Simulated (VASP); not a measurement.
# Er4Cl (P6/mmm) in VASP: relaxation of cell and atoms with PBE

Aim: the relaxation of cell and atoms of Er4Cl with PBE.

All numbers are computed with VASP 6.6.1; they aren't measurements. Logs are shortened: lines on timing, memory, paths and dates and some standing lists are left out, and cuts for length are marked.

**1. The cell of the first run**

It takes space group P6/mmm (No. 191, hexagonal). Conventional cell: a = 5.070 Å, b = 5.070 Å, c = 8.743 Å, α = 90.00°, β = 90.00°, γ = 120.00°. Er (site symmetry -6m2) has 9 Er at 2.93 to 3.82 Å and 3 Cl at 2.93 Å within 3.9 Å. Within 3.2 Å of Er (site symmetry 6mm) lie 1 Cl at 2.46 Å. Cl (site symmetry 6/mmm) has 8 Er at 2.46 to 2.93 Å within 3.2 Å.

The cell was generated, and may not be a known phase.

**2. Relaxation of cell and atoms, PBE**

The input, INCAR:

```
SYSTEM = Er4Cl
ALGO = Normal
EDIFF = 1E-7
EDIFFG = -0.01
ENCUT = 500
GGA = PE
GGA_COMPAT = .FALSE.
IBRION = 2
ISIF = 3
ISMEAR = 0
LASPH = .TRUE.
LCHARG = .FALSE.
LMAXMIX = 6
LREAL = .FALSE.
LWAVE = .FALSE.
NELM = 200
NELMIN = 4
NSW = 100
PREC = Accurate
SIGMA = 0.1
```

The input, KPOINTS:

```
k-points
0
G
  12 12 4
  0 0 0
```

The input, POSCAR:

```
Er4Cl
1.0
    5.0696270000      0.0000000000      0.0000000000
   -2.5348135000      4.3904257697      0.0000000000
    0.0000000000      0.0000000000      8.7433991974
Er Cl
4 1
Direct
    0.3333333333      0.6666666667      0.0000000000
    0.6666666667      0.3333333333      0.0000000000
    0.0000000000      0.0000000000      0.7186521572
    0.0000000000      0.0000000000      0.2813478428
    0.0000000000      0.0000000000      0.0000000000
```

Potentials or basis: VASP PAW PBE potentials, release 64 (Er_3, Cl), 4f in core.

Launch:

```bash
> cat potpaw_PBE.64/Er_3/POTCAR potpaw_PBE.64/Cl/POTCAR > POTCAR
> mpirun -np 1 vasp_std > vasp.out
```

OUTCAR:

```text
SYSTEM = Er4Cl
   EDIFF = 1E-7
   EDIFFG = -0.01
   ENCUT = 500
   GGA = PE
   IBRION = 2
   ISIF = 3
   ISMEAR = 0
   LASPH = .TRUE.
   LREAL = .FALSE.
   NELM = 200
   NELMIN = 4
   NSW = 100
   PREC = Accurate

 ion  position               nearest neighbor table
   1  0.333  0.667  0.000-   2 2.93   5 2.93   2 2.93   5 2.93   5 2.93   2 2.93
   2  0.667  0.333  0.000-   1 2.93   5 2.93   1 2.93   5 2.93   5 2.93   1 2.93
   3  0.000  0.000  0.719-   5 2.46
   4  0.000  0.000  0.281-   5 2.46
   5  0.000  0.000  0.000-   3 2.46   4 2.46   1 2.93   2 2.93   1 2.93   2 2.93   2 2.93   1 2.93

  LATTYP: Found a hexagonal cell.
 ALAT       =     5.0696270000
 C/A-ratio  =     1.7246632144

  Lattice vectors:

 A1 = (   5.0696270000,   0.0000000000,   0.0000000000)
 A2 = (  -2.5348135000,   4.3904257697,   0.0000000000)
 A3 = (   0.0000000000,   0.0000000000,   8.7433991974)

Analysis of symmetry for initial positions (statically):
=====================================================================
 Subroutine PRICEL returns:
 Original cell was already a primitive cell.

 Routine SETGRP: Setting up the symmetry group for a
 hexagonal supercell.

 Subroutine GETGRP returns: Found 24 space group operations
 (whereof 24 operations were pure point group operations)
 out of a pool of 24 trial point group operations.

The static configuration has the point symmetry D_6h.

Analysis of symmetry for dynamics (positions and initial velocities):
=====================================================================
 Subroutine PRICEL returns:
 Original cell was already a primitive cell.

 Routine SETGRP: Setting up the symmetry group for a
 hexagonal supercell.

 Subroutine GETGRP returns: Found 24 space group operations
 (whereof 24 operations were pure point group operations)
 out of a pool of 24 trial point group operations.

The dynamic configuration has the point symmetry D_6h.

 Subroutine INISYM returns: Found 24 space group operations
 (whereof 24 operations are pure point group operations),
 and found     1 'primitive' translations

----------------------------------------------------------------------------------------

                                     Primitive cell

  volume of cell :     194.6090

  direct lattice vectors                    reciprocal lattice vectors
     5.069627000  0.000000000  0.000000000     0.197253171  0.113884171  0.000000000
    -2.534813500  4.390425770  0.000000000     0.000000000  0.227768342  0.000000000
     0.000000000  0.000000000  8.743399197     0.000000000  0.000000000  0.114371994

  length of vectors
     5.069627000  5.069627000  8.743399197     0.227768342  0.227768342  0.114371994

  position of ions in fractional coordinates (direct lattice)
     0.333333333  0.666666667  0.000000000
     0.666666667  0.333333333  0.000000000
     0.000000000  0.000000000  0.718652157
     0.000000000  0.000000000  0.281347843
     0.000000000  0.000000000  0.000000000

  ion indices of the primitive-cell ions
   primitive index   ion index
                 1           1
                 2           2
                 3           3
                 4           4
                 5           5

----------------------------------------------------------------------------------------

 KPOINTS: k-points

Automatic generation of k-mesh.
 Grid dimensions read from file:
 generate k-points for:   12   12    4

 Generating k-lattice:

  Cartesian coordinates                     Fractional coordinates (reciprocal lattice)
     0.016437764  0.009490348  0.000000000     0.083333333  0.000000000  0.000000000
     0.000000000  0.018980695  0.000000000     0.000000000  0.083333333  0.000000000
     0.000000000  0.000000000  0.028592998     0.000000000  0.000000000  0.250000000

  Length of vectors
     0.018980695  0.018980695  0.028592998

  Shift w.r.t. Gamma in fractional coordinates (k-lattice)
     0.000000000  0.000000000  0.000000000

 Subroutine IBZKPT returns following result:
 ===========================================

 Found     57 irreducible k-points:

 Following reciprocal coordinates:
            Coordinates               Weight
  0.000000  0.000000  0.000000      1.000000
  0.083333 -0.000000  0.000000      6.000000
  0.166667 -0.000000  0.000000      6.000000
  0.250000  0.000000  0.000000      6.000000
  0.333333  0.000000  0.000000      6.000000
  0.416667  0.000000  0.000000      6.000000
[... 16 lines left out ...]
  0.250000  0.000000  0.250000     12.000000
  0.333333  0.000000  0.250000     12.000000
 [... further k-points ...]
   k-points           NKPTS =     57   k-points in BZ     NKDIM =     57   number of bands    NBANDS=     25
   number of dos      NEDOS =    301   number of ions     NIONS =      5
   total plane-waves  NPLWV = 102400
   dimension x,y,z NGX =    40 NGY =   40 NGZ =   64
   dimension x,y,z NGXF=    80 NGYF=   80 NGZF=  128
   ions per type =               4   1
   NGX,Y,Z   is equivalent  to a cutoff of  13.12, 13.12, 12.17 a.u.
   NGXF,Y,Z  is equivalent  to a cutoff of  26.23, 26.23, 24.34 a.u.
 SYSTEM =  Er4Cl
   PREC   = accura    normal or accurate (medium, high low for compatibility)
   ISTART =      0    job   : 0-new  1-cont  2-samecut
   ICHARG =      2    charge: 1-file 2-atom 10-const
   ISPIN  =      1    spin polarized calculation?
   LNONCOLLINEAR =      F non collinear calculations
   LSORBIT =      F    spin-orbit coupling
   LASPH  =      T    aspherical Exc in radial PAW
   ENCUT  =  500.0 eV  36.75 Ry    6.06 a.u.   9.24  9.24 15.94*2*pi/ulx,y,z
   NELM   =    200;   NELMIN=  4; NELMDL= -5     # of ELM steps
   EDIFF  = 0.1E-06   stopping-criterion for ELM
   LREAL  =      F    real-space projection
   EDIFFG = -.1E-01   stopping-criterion for IOM
   NSW    =    100    number of steps for IOM
   IBRION =      2    ionic relax: 0-MD 1-quasi-New 2-CG
   NFREE  =      1    steps in history (QN), initial steepest desc. (CG)
   ISIF   =      3    stress and relaxation
   ISYM   =      2    0-nonsym 1-usesym 2-fastsym
   POTIM  = 0.5000    time-step for ionic-motion
   TEBEG  =    0.0;   TEEND  =   0.0 temperature during run
   PSTRESS=    0.0 pullay stress
   NELECT =      43.0000    total number of electrons
   NUPDOWN=      -1.0000    fix difference up-down
   EMIN   =  10.00;   EMAX   =-10.00  energy-range for DOS
   EFERMI =   0.00;   METHOD = LEGACY
   ISMEAR =     0;   SIGMA  =   0.10  broadening in eV -4-tet -1-fermi 0-gaus
   EFERMI_NEDOS =   21; number of points for ismear=-14 and -15
   IALGO  =     38    algorithm
   IMIX   =      4    mixing-type and parameters
     AMIX     =   0.40;   BMIX     =  1.00
     AMIX_MAG =   1.60;   BMIX_MAG =  1.00
  volume/ion in A,a.u.               =      38.92       262.66
  Fermi-wavevector in a.u.,A,eV,Ry     =   0.989715  1.870289 13.327384  0.979535
  Thomas-Fermi vector in A             =   2.121333
   LORBIT       =      0    0 simple, 1 ext, 2 COOP (PROOUT), +10 PAW based schemes
   GGA     = PE    functional components
   LHFCALC =     F    Hartree Fock is set to
   AEXX    =    0.0000 exact exchange contribution
   IVDW    =     0    specifies the selected vdW correction
   LEPSILON=     F    determine dielectric tensor
   LRPA    =     F    only Hartree local field effects (RPA)
 conjugate gradient relaxation of ions
 non-spin polarized calculation
 Gauss-broadening in eV      SIGMA  =   0.10
  energy-cutoff  :      500.00
  volume of cell :      194.61
 maximum number of plane-waves:      4960
 NGX is ok and might be reduce to    40
   NGX = 19   NGY = 19   NGZ = 31

--------------------------------------- Ionic step        1  -------------------------------------------

 number of electron      43.0000003 magnetization

 Free energy of the ion-electron system (eV)
  ---------------------------------------------------
  ext. energy  EPLUGINS =         0.00000000
  ---------------------------------------------------
  free energy    TOTEN  =       -16.87591292 eV

  energy without entropy =      -16.85006140  energy(sigma->0) =      -16.86298716

------------------------ aborting loop because EDIFF is reached ----------------------------------------

  FORCE on cell =-STRESS in cart. coord.  units (eV):
  Direction    XX          YY          ZZ          XY          YZ          ZX
  --------------------------------------------------------------------------------------
  -------------------------------------------------------------------------------------
  Total        0.4387560      0.4387560      1.3259967      0.0000000     -0.0000000      0.0000000
  in kB        3.6121908      3.6121908     10.9166674      0.0000000     -0.0000000      0.0000000
  external PRESSURE =       6.0470164 kB  Pullay stress =       0.0000000 kB

 VOLUME and BASIS-vectors are now :
 -----------------------------------------------------------------------------
  energy-cutoff  :      500.00
  volume of cell :      194.61
      direct lattice vectors                 reciprocal lattice vectors
     5.069627000  0.000000000  0.000000000     0.197253171  0.113884171  0.000000000
    -2.534813500  4.390425770  0.000000000     0.000000000  0.227768342  0.000000000
     0.000000000  0.000000000  8.743399197     0.000000000  0.000000000  0.114371994
[... 118 lines left out ...]
 POSITION                                       TOTAL-FORCE (eV/Angst)
 -----------------------------------------------------------------------------------
     -0.00000      2.94131      8.81639        -0.000000      0.000000      0.000000
      2.54725      1.47065      8.81639         0.000000     -0.000000      0.000000
      2.54725      4.41196      6.33100        -0.000000      0.000000      0.019658
      0.00000      0.00000      2.48539        -0.000000     -0.000000     -0.019658
      2.54725      4.41196      8.81639        -0.000000     -0.000000      0.000000
 -----------------------------------------------------------------------------------
    total drift:                                0.000000     -0.000000     -0.000000

  FREE ENERGIE OF THE ION-ELECTRON SYSTEM (eV)
  ---------------------------------------------------
  free  energy   TOTEN  =       -16.8845603258 eV

  energy  without entropy=      -16.8579183855  energy(sigma->0) =      -16.87123936

--------------------------------------- Ionic step        5  -------------------------------------------

 number of electron      42.9999999 magnetization

 Free energy of the ion-electron system (eV)
  ---------------------------------------------------
  ext. energy  EPLUGINS =         0.00000000
  ---------------------------------------------------
  free energy    TOTEN  =       -16.88472167 eV

  energy without entropy =      -16.85799429  energy(sigma->0) =      -16.87135798

 E-fermi :   1.6830     XC(G=0):  -8.1462

 val. band max:        1.6794310379   @ k =   0.4167   0.0000   0.2500
 cond. band min:       1.6853140196   @ k =   0.0833  -0.0000   0.5000
 fundamental gap:      0.0058829817
 Fermi energy:         1.6829502682

 k-point     1 :       0.0000    0.0000    0.0000
  band No.  band energies     occupation
      1     -24.3231      2.00000
      2     -24.2053      2.00000
      3     -24.1584      2.00000
      4     -24.1584      2.00000
      5     -24.1510      2.00000
      6     -24.1510      2.00000
[... 17 lines left out ...]
     24       2.5014      0.00000
     25       2.6708      0.00000
[... 621 lines left out ...]
      3     -24.1622      2.00000
      4     -24.1621      2.00000
      5     -24.1569      2.00000
      6     -24.1538      2.00000
[... 17 lines left out ...]
     24       2.6937      0.00000
     25       2.7310      0.00000

 [... further k-points ...]

------------------------ aborting loop because EDIFF is reached ----------------------------------------

  FORCE on cell =-STRESS in cart. coord.  units (eV):
  Direction    XX          YY          ZZ          XY          YZ          ZX
  --------------------------------------------------------------------------------------
  -------------------------------------------------------------------------------------
  Total        0.0035887      0.0035887      0.0129844      0.0000000     -0.0000000      0.0000000
  in kB        0.0289362      0.0289362      0.1046963      0.0000000     -0.0000000      0.0000000
  external PRESSURE =       0.0541896 kB  Pullay stress =       0.0000000 kB

 VOLUME and BASIS-vectors are now :
 -----------------------------------------------------------------------------
  energy-cutoff  :      500.00
  volume of cell :      198.70
      direct lattice vectors                 reciprocal lattice vectors
     5.101954982  0.000000000  0.000000000     0.196003297  0.113162557 -0.000000000
    -2.550977491  4.418422623 -0.000000000     0.000000000  0.226325113 -0.000000000
     0.000000000  0.000000000  8.814479527     0.000000000  0.000000000  0.113449693

 POSITION                                       TOTAL-FORCE (eV/Angst)
 -----------------------------------------------------------------------------------
     -0.00000      2.94562     -0.00000         0.000000     -0.000000     -0.000000
      2.55098      1.47281     -0.00000        -0.000000      0.000000      0.000000
      0.00000      0.00000      6.33048         0.000000      0.000000      0.009279
      0.00000      0.00000      2.48400        -0.000000     -0.000000     -0.009279
      0.00000      0.00000      0.00000         0.000000     -0.000000      0.000000
 -----------------------------------------------------------------------------------
    total drift:                                0.000000     -0.000000      0.000000

  FREE ENERGIE OF THE ION-ELECTRON SYSTEM (eV)
  ---------------------------------------------------
  free  energy   TOTEN  =       -16.8847216683 eV

  energy  without entropy=      -16.8579942898  energy(sigma->0) =      -16.87135798

 reached required accuracy - stopping structural energy minimisation
```

It took 44 min on 1 thread of Intel Xeon Platinum 8259CL at 2.50GHz (Skylake/Cascade Lake), shared host; peak memory 0.47 GiB.

What came out:

```yaml
Free_energy: -16.8847 eV
Relaxed_volume: 39.74 Å³/atom
Relaxed_cell: a = 5.102 Å, b = 5.102 Å, c = 8.814 Å, α = 90.00°, β = 90.00°, γ = 120.00°
Space_group_after_relaxing_to_0.1_Å: P6/mmm (No. 191)
Energy_gained_by_relaxing: 1.8 meV/atom
Ionic_steps: 5
Pressure_after_relaxing: 0.0 GPa
Largest_force_after_relaxing: 0.009 eV/Å
Band_gap_on_the_k_mesh: zero (an odd number of electrons rules out a gap without spin polarisation)
```

Forces on the atoms (eV/Å):
```
Er   0.000  0.000  0.000
Er   0.000  0.000  0.000
Er   0.000  0.000  0.009
Er   0.000  0.000 -0.009
Cl   0.000  0.000  0.000
```

The path:
```tsv
step	energy change (eV)	largest force (eV/Å)	pressure (GPa)	volume (Å³)
1	0.0000	0.1845	0.60	194.61
2	-0.0062	0.1278	-0.14	198.77
3	-0.0080	0.0339	0.09	197.42
4	-0.0086	0.0197	0.04	198.16
5	-0.0088	0.0093	0.01	198.70
```

Final structure:
```
Er Cl
1.0
     5.10195    0.00000    0.00000
    -2.55098    4.41842    0.00000
     0.00000    0.00000    8.81448
Er Cl
4 1
Direct
  0.33333 0.66667 0.00000
  0.66667 0.33333 0.00000
  0.00000 0.00000 0.71819
  0.00000 0.00000 0.28181
  0.00000 0.00000 0.00000
```

Caveat: spin-orbit coupling is left out, which moves the levels of the heavy elements; the 4f electrons are frozen in the core, so they carry no moment and show no levels; the run has no spin polarisation.
